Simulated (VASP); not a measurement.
# SmAuSe3 (Pm-3m) in VASP: a series of runs

SmAuSe3 is run at these levels: PBE; tasks: single point, relaxation of cell and atoms.

Everything below comes from runs of VASP 6.6.1. Logs are shortened: lines on timing, memory, paths and dates and some standing lists are left out, and cuts for length are marked.

## 1. The cell of the first run

Symmetry: Pm-3m, No. 221, cubic system. Conventional cell: a = 4.814 Å, b = 4.814 Å, c = 4.814 Å, α = 90.00°, β = 90.00°, γ = 90.00°. Within 4.5 Å of Sm (site symmetry m-3m) lie 12 Se at 3.40 Å and 8 Au at 4.17 Å. Within 3.2 Å of Se (site symmetry 4/mmm) lie 2 Au at 2.41 Å. Within 3.2 Å of Au (site symmetry m-3m) lie 6 Se at 2.41 Å.

The cell was built from a structure type or drawn by symmetry, and may not be a known phase.

## 2. Single point, PBE

INCAR

```
ALGO = Normal
EDIFF = 1E-6
ENCUT = 500
GGA = PE
GGA_COMPAT = F
ISIF = 2
ISMEAR = 0
LASPH = T
LCHARG = T
LELF = T
LMAXMIX = 6
LREAL = F
LVHAR = T
LWAVE = F
NBANDS = 28
NELM = 200
PREC = Accurate
SIGMA = 0.1
```

KPOINTS

```
k-points
0
Gamma
  4 4 4
```

POSCAR

```
SmAuSe3
1.0
    4.8144349000      0.0000000000      0.0000000000
    0.0000000000      4.8144349000      0.0000000000
    0.0000000000      0.0000000000      4.8144349000
Sm Se Au
1 3 1
Direct
    0.0000000000      0.0000000000      0.0000000000
    0.0000000000      0.5000000000      0.5000000000
    0.5000000000      0.0000000000      0.5000000000
    0.5000000000      0.5000000000      0.0000000000
    0.5000000000      0.5000000000      0.5000000000
```

Potentials or basis: VASP PAW PBE potentials, release 64 (Sm_3, Se, Au), 4f in core.

Run with:

```console
> cat potpaw_PBE.64/Sm_3/POTCAR potpaw_PBE.64/Se/POTCAR potpaw_PBE.64/Au/POTCAR > POTCAR
> mpirun -np 1 vasp_std > vasp.out
```

OUTCAR:

```text
EDIFF = 1E-6
   ENCUT = 500
   GGA = PE
   ISIF = 2
   ISMEAR = 0
   LASPH = T
   LREAL = F
   NELM = 200
   PREC = Accurate

 ion  position               nearest neighbor table
   1  0.000  0.000  0.000-
   2  0.000  0.500  0.500-   5 2.41   5 2.41
   3  0.500  0.000  0.500-   5 2.41   5 2.41
   4  0.500  0.500  0.000-   5 2.41   5 2.41
   5  0.500  0.500  0.500-   2 2.41   3 2.41   4 2.41   4 2.41   3 2.41   2 2.41

  LATTYP: Found a simple cubic cell.
 ALAT       =     4.8144349000

  Lattice vectors:

 A1 = (   4.8144349000,   0.0000000000,   0.0000000000)
 A2 = (   0.0000000000,   4.8144349000,   0.0000000000)
 A3 = (   0.0000000000,   0.0000000000,   4.8144349000)

Analysis of symmetry for initial positions (statically):
=====================================================================
 Subroutine PRICEL returns:
 Original cell was already a primitive cell.

 Routine SETGRP: Setting up the symmetry group for a
 simple cubic supercell.

 Subroutine GETGRP returns: Found 48 space group operations
 (whereof 48 operations were pure point group operations)
 out of a pool of 48 trial point group operations.

The static configuration has the point symmetry O_h .

Analysis of symmetry for dynamics (positions and initial velocities):
=====================================================================
 Subroutine PRICEL returns:
 Original cell was already a primitive cell.

 Routine SETGRP: Setting up the symmetry group for a
 simple cubic supercell.

 Subroutine GETGRP returns: Found 48 space group operations
 (whereof 48 operations were pure point group operations)
 out of a pool of 48 trial point group operations.

The dynamic configuration has the point symmetry O_h .

 Subroutine INISYM returns: Found 48 space group operations
 (whereof 48 operations are pure point group operations),
 and found     1 'primitive' translations

----------------------------------------------------------------------------------------

                                     Primitive cell

  volume of cell :     111.5927

  direct lattice vectors                    reciprocal lattice vectors
     4.814434900  0.000000000  0.000000000     0.207708697  0.000000000  0.000000000
     0.000000000  4.814434900  0.000000000     0.000000000  0.207708697  0.000000000
     0.000000000  0.000000000  4.814434900     0.000000000  0.000000000  0.207708697

  length of vectors
     4.814434900  4.814434900  4.814434900     0.207708697  0.207708697  0.207708697

  position of ions in fractional coordinates (direct lattice)
     0.000000000  0.000000000  0.000000000
     0.000000000  0.500000000  0.500000000
     0.500000000  0.000000000  0.500000000
     0.500000000  0.500000000  0.000000000
     0.500000000  0.500000000  0.500000000

  ion indices of the primitive-cell ions
   primitive index   ion index
                 1           1
                 2           2
                 3           3
                 4           4
                 5           5

----------------------------------------------------------------------------------------

 KPOINTS: k-points

Automatic generation of k-mesh.
 Grid dimensions read from file:
 generate k-points for:    4    4    4

 Generating k-lattice:

  Cartesian coordinates                     Fractional coordinates (reciprocal lattice)
     0.051927174  0.000000000  0.000000000     0.250000000  0.000000000  0.000000000
     0.000000000  0.051927174  0.000000000     0.000000000  0.250000000  0.000000000
     0.000000000  0.000000000  0.051927174     0.000000000  0.000000000  0.250000000

  Length of vectors
     0.051927174  0.051927174  0.051927174

  Shift w.r.t. Gamma in fractional coordinates (k-lattice)
     0.000000000  0.000000000  0.000000000

 Subroutine IBZKPT returns following result:
 ===========================================

 Found     10 irreducible k-points:

 Following reciprocal coordinates:
            Coordinates               Weight
  0.000000  0.000000  0.000000      1.000000
  0.250000  0.000000  0.000000      6.000000
  0.500000  0.000000  0.000000      3.000000
  0.250000  0.250000  0.000000     12.000000
  0.500000  0.250000  0.000000     12.000000
  0.500000  0.500000  0.000000      3.000000
  0.250000  0.250000  0.250000      8.000000
  0.500000  0.250000  0.250000     12.000000
  0.500000  0.500000  0.250000      6.000000
  0.500000  0.500000  0.500000      1.000000
   k-points           NKPTS =     10   k-points in BZ     NKDIM =     10   number of bands    NBANDS=     28
   number of dos      NEDOS =    301   number of ions     NIONS =      5
   total plane-waves  NPLWV =  46656
   dimension x,y,z NGX =    36 NGY =   36 NGZ =   36
   dimension x,y,z NGXF=    72 NGYF=   72 NGZF=   72
   ions per type =               1   3   1
   NGX,Y,Z   is equivalent  to a cutoff of  12.43, 12.43, 12.43 a.u.
   NGXF,Y,Z  is equivalent  to a cutoff of  24.86, 24.86, 24.86 a.u.
 SYSTEM =  unknown system
   PREC   = accura    normal or accurate (medium, high low for compatibility)
   ISTART =      0    job   : 0-new  1-cont  2-samecut
   ICHARG =      2    charge: 1-file 2-atom 10-const
   ISPIN  =      1    spin polarized calculation?
   LNONCOLLINEAR =      F non collinear calculations
   LSORBIT =      F    spin-orbit coupling
   LASPH  =      T    aspherical Exc in radial PAW
   ENCUT  =  500.0 eV  36.75 Ry    6.06 a.u.   8.78  8.78  8.78*2*pi/ulx,y,z
   NELM   =    200;   NELMIN=  2; NELMDL= -5     # of ELM steps
   EDIFF  = 0.1E-05   stopping-criterion for ELM
   LREAL  =      F    real-space projection
   EDIFFG = 0.1E-04   stopping-criterion for IOM
   NSW    =      0    number of steps for IOM
   IBRION =     -1    ionic relax: 0-MD 1-quasi-New 2-CG
   NFREE  =      0    steps in history (QN), initial steepest desc. (CG)
   ISIF   =      2    stress and relaxation
   ISYM   =      2    0-nonsym 1-usesym 2-fastsym
   POTIM  = 0.5000    time-step for ionic-motion
   TEBEG  =    0.0;   TEEND  =   0.0 temperature during run
   PSTRESS=    0.0 pullay stress
   NELECT =      40.0000    total number of electrons
   NUPDOWN=      -1.0000    fix difference up-down
   EMIN   =  10.00;   EMAX   =-10.00  energy-range for DOS
   EFERMI =   0.00;   METHOD = LEGACY
   ISMEAR =     0;   SIGMA  =   0.10  broadening in eV -4-tet -1-fermi 0-gaus
   EFERMI_NEDOS =   21; number of points for ismear=-14 and -15
   IALGO  =     38    algorithm
   IMIX   =      4    mixing-type and parameters
     AMIX     =   0.40;   BMIX     =  1.00
     AMIX_MAG =   1.60;   BMIX_MAG =  1.00
  volume/ion in A,a.u.               =      22.32       150.61
  Fermi-wavevector in a.u.,A,eV,Ry     =   1.162919  2.197598 18.400259  1.352381
  Thomas-Fermi vector in A             =   2.299475
   LORBIT       =      0    0 simple, 1 ext, 2 COOP (PROOUT), +10 PAW based schemes
   GGA     = PE    functional components
   LHFCALC =     F    Hartree Fock is set to
   AEXX    =    0.0000 exact exchange contribution
   IVDW    =     0    specifies the selected vdW correction
   LEPSILON=     F    determine dielectric tensor
   LRPA    =     F    only Hartree local field effects (RPA)
 non-spin polarized calculation
 Gauss-broadening in eV      SIGMA  =   0.10
  energy-cutoff  :      500.00
  volume of cell :      111.59
 maximum number of plane-waves:      2897
 NGX is ok and might be reduce to    36
   NGX = 17   NGY = 17   NGZ = 17

 number of electron      39.9999998 magnetization

 Free energy of the ion-electron system (eV)
  ---------------------------------------------------
  ext. energy  EPLUGINS =         0.00000000
  ---------------------------------------------------
  free energy    TOTEN  =       -19.59175650 eV

  energy without entropy =      -19.57166105  energy(sigma->0) =      -19.58170878

 E-fermi :   6.2375     XC(G=0): -10.4497

 val. band max:        6.2365772187   @ k =   0.5000   0.5000   0.2500
 cond. band min:       6.3166005614   @ k =   0.2500   0.2500   0.2500
 fundamental gap:      0.0800233427
 Fermi energy:         6.2374571670

 k-point     1 :       0.0000    0.0000    0.0000
  band No.  band energies     occupation
      1     -36.9119      2.00000
      2     -16.1564      2.00000
      3     -16.1564      2.00000
      4     -16.1564      2.00000
      5      -9.3742      2.00000
      6      -7.4908      2.00000
[... 20 lines left out ...]
     27       7.0345      0.00000
     28       8.4853      0.00000

 k-point     2 :       0.2500    0.0000    0.0000
  band No.  band energies     occupation
      1     -36.9116      2.00000
      2     -16.1757      2.00000
      3     -16.1546      2.00000
      4     -16.1546      2.00000
      5      -9.1013      2.00000
      6      -7.5045      2.00000
[... 20 lines left out ...]
     27       8.0274      0.00000
     28      10.4179      0.00000

 k-point     3 :       0.5000    0.0000    0.0000
  band No.  band energies     occupation
      1     -36.9114      2.00000
      2     -16.1947      2.00000
      3     -16.1529      2.00000
      4     -16.1529      2.00000
      5      -8.7448      2.00000
      6      -7.5849      2.00000
[... 20 lines left out ...]
     27       9.8244      0.00000
     28      10.7284      0.00000

 k-point     4 :       0.2500    0.2500    0.0000
  band No.  band energies     occupation
      1     -36.9114      2.00000
      2     -16.1739      2.00000
      3     -16.1707      2.00000
      4     -16.1529      2.00000
      5      -8.8382      2.00000
      6      -7.4758      2.00000
[... 144 lines left out ...]
     27       9.8570      0.00000
     28      12.2201      0.00000

 k-point     9 :       0.5000    0.5000    0.2500
  band No.  band energies     occupation
      1     -36.9106      2.00000
      2     -16.1810      2.00000
      3     -16.1810      2.00000
      4     -16.1633      2.00000
      5      -7.8856      2.00000
      6      -7.4358      2.00000
[... 20 lines left out ...]
     27       9.4609      0.00000
     28      11.8658      0.00000

 k-point    10 :       0.5000    0.5000    0.5000
  band No.  band energies     occupation
      1     -36.9103      2.00000
      2     -16.1771      2.00000
      3     -16.1771      2.00000
      4     -16.1771      2.00000
      5      -7.4416      2.00000
      6      -7.4416      2.00000
[... 20 lines left out ...]
     27       9.5147      0.00000
     28      11.6794      0.00000

------------------------ aborting loop because EDIFF is reached ----------------------------------------

  FORCE on cell =-STRESS in cart. coord.  units (eV):
  Direction    XX          YY          ZZ          XY          YZ          ZX
  --------------------------------------------------------------------------------------
  -------------------------------------------------------------------------------------
  Total       10.5498050     10.5498050     10.5498050      0.0000000      0.0000000     -0.0000000
  in kB      151.4673604    151.4673604    151.4673604      0.0000000      0.0000000     -0.0000000
  external PRESSURE =     151.4673604 kB  Pullay stress =       0.0000000 kB

 VOLUME and BASIS-vectors are now :
 -----------------------------------------------------------------------------
  energy-cutoff  :      500.00
  volume of cell :      111.59
      direct lattice vectors                 reciprocal lattice vectors
     4.814434900  0.000000000  0.000000000     0.207708697  0.000000000  0.000000000
     0.000000000  4.814434900  0.000000000     0.000000000  0.207708697  0.000000000
     0.000000000  0.000000000  4.814434900     0.000000000  0.000000000  0.207708697

 POSITION                                       TOTAL-FORCE (eV/Angst)
 -----------------------------------------------------------------------------------
      0.00000      0.00000      0.00000         0.000000      0.000000      0.000000
      0.00000      2.40722      2.40722         0.000000      0.000000      0.000000
      2.40722      0.00000      2.40722         0.000000      0.000000      0.000000
      2.40722      2.40722      0.00000         0.000000      0.000000      0.000000
      2.40722      2.40722      2.40722         0.000000      0.000000      0.000000
 -----------------------------------------------------------------------------------
    total drift:                                0.000000      0.000000      0.000000

  FREE ENERGIE OF THE ION-ELECTRON SYSTEM (eV)
  ---------------------------------------------------
  free  energy   TOTEN  =       -19.5917565029 eV

  energy  without entropy=      -19.5716610479  energy(sigma->0) =      -19.58170878
```

Run time: 33 s. Hardware: 1 thread of Intel Xeon Platinum 8259CL at 2.50GHz (Skylake/Cascade Lake), shared host; peak memory 0.22 GiB.

What came out:

```yaml
Free_energy: -19.5918 eV
Pressure: 15.1 GPa
Band_gap_on_the_k_mesh: zero (bands 20 and 21 overlap by 2.50 eV)
```

Levels at points of the mesh, in eV from the Fermi level:
| k point | band 17 | band 18 | band 19 | band 20 | band 21 | band 22 | band 23 | band 24 |
| --- | --- | --- | --- | --- | --- | --- | --- | --- |
| (0.00, 0.00, 0.00) | -2.25 | -2.25 | -1.33 | -1.33 | -1.33 | -1.00 | 0.10 | 0.10 |
| (0.50, 0.00, 0.00) | -2.39 | -2.04 | -2.04 | -1.89 | -1.89 | 0.78 | 1.22 | 2.59 |
| (0.50, 0.50, 0.00) | -3.30 | -2.50 | -2.50 | -0.86 | 1.27 | 1.39 | 2.67 | 3.17 |
| (0.50, 0.50, 0.50) | -0.41 | -0.41 | -0.41 | 0.61 | 1.13 | 1.13 | 1.13 | 1.69 |

Caveat: the cell stands under pressure; spin-orbit coupling is left out, which moves the levels of the heavy elements; the 4f electrons are frozen in the core, so they carry no moment and show no levels; the run has no spin polarisation.

[end of part 1 of 3]
